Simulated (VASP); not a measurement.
H15O8 (a cell with a defect), 23 atoms in the cell. The cell holds a defect, 23 atoms: a = 4.669 Å, b = 4.669 Å, c = 6.810 Å, α = 90.00°, β = 90.00°, γ = 90.00°. 

```yaml
Program: VASP 6.6.1
Task: single point
Functional: PBE
Dispersion: D3(BJ)
Potentials_or_basis: VASP PAW PBE potentials, release 64 (H, O)
Cutoff: 520 eV
k_mesh: 2 × 2 × 1
Occupations: fermi-dirac, width 0.05 eV
Spin: no spin polarisation
Dipole_correction: no
Charge: -1
Further_INCAR_settings: ALGO = Normal; EDIFF = 1e-06; NBANDS = 48; NELECT = 64.0
```

Potentials or basis: VASP PAW PBE potentials, release 64 (H, O).

Run with:

```console
$ cat potpaw_PBE.64/H/POTCAR potpaw_PBE.64/O/POTCAR > POTCAR
$ mpirun -np 1 vasp_std > vasp.out
```

Hardware: 1 thread of Intel(R) Xeon(R) Processor (Emerald Rapids), on a shared host.

**Question.** Estimate the wall time of this run.

**Answer.** Run time: 54 s on 1 thread of Intel(R) Xeon(R) Processor (Emerald Rapids), on a shared host, peak memory 0.25 GiB. Counts: scf iterations 15, k points 4.
